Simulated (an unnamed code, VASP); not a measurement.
## Two plane-wave programs on LiRe3

File INCAR:

```
SYSTEM = LiRe3
PREC = Accurate
ENCUT = 520
EDIFF = 1E-7
ISMEAR = -1
SIGMA = 0.05
LREAL = .FALSE.
LASPH = .TRUE.
NELM = 60
ALGO = Fast
ISIF = 2
LWAVE = .FALSE.
LCHARG = .FALSE.
GGA = PE
NBANDS = 20
```

KPOINTS

```
Automatic mesh
0
G
  8 8 8
  0 0 0
```

POSCAR

```
LiRe3
1.0
    0.0000000000      3.0528810000      3.0528810000
    3.0528810000      0.0000000000      3.0528810000
    3.0528810000      3.0528810000      0.0000000000
Re Li
3 1
Direct
    0.5018340000      0.5062190000      0.4857820000
    0.2652110000      0.2441520000      0.2430690000
    0.7517110000      0.7482350000      0.7514630000
    0.0106230000     -0.0112020000     -0.0059610000
```

Contents of input.yaml:

```yaml
crystal:
  lattice:
    - [0.0, 3.052881, 3.052881]
    - [3.052881, 0.0, 3.052881]
    - [3.052881, 3.052881, 0.0]
  atoms:
    - { symbol: Re, position: [0.501834, 0.506219, 0.485782] }
    - { symbol: Re, position: [0.265211, 0.244152, 0.243069] }
    - { symbol: Re, position: [0.751711, 0.748235, 0.751463] }
    - { symbol: Li, position: [0.010623, -0.011202, -0.005961] }
hamiltonian:
  xc: pbe
  pseudopotentials: { kind: paw }
kpoints:
  mp_grid: { grid: [8, 8, 8] }
scf:
  occupations: { method: fermi_dirac, width: 0.05 }
output:
  forces: true
  stress: true
  eigenvalues: true
```

Change from the starting cell: atoms moved at random, drawn with an rms of 0.05 Å.

Alike in both runs: task single point; functional PBE; k mesh 8 × 8 × 8; occupations fermi-dirac, width 0.05 eV; no spin polarisation.

```csv
,VASP,unnamed code
version,VASP 6.6.1,unnamed code
potentials or method,"VASP PAW PBE potentials, release 64 (Re, Li_sv)",unnamed-code PAW
plane-wave cutoff (eV),520,420
valence electrons in the cell,24,48
```

```csv
,VASP,unnamed code,unnamed code less VASP
gap on the k mesh at the Fermi level (eV),none,none,-
rms of the force components (eV/Å),0.239,0.257,+0.0181
```

Atom by atom the forces differ by 0.020 eV/Å (rms over components). A gap of «none» marks a metal or a gap that the smearing closes. VASP's potentials hold 24 valence electrons a cell and the unnamed code's 48, so a difference there can come from the potentials and not from the codes.

Spin-orbit coupling is off throughout. Noted on VASP's run: the cutoff is under 1.25 times that of the potentials, so the pressure is a little rough.

Time and hardware:

- unnamed code: 14 s of wall time on 2 threads of an Arm Neoverse V1, started by `dft run input.yaml --threads 2 --pin off --max-ram 5120MiB --backend cpu --events-out ev --progress --plain --runs-dir out`.

Each run was timed once on a shared host, so it is rough. A run may also have computed things that aren't shown. The unnamed code was a development build.
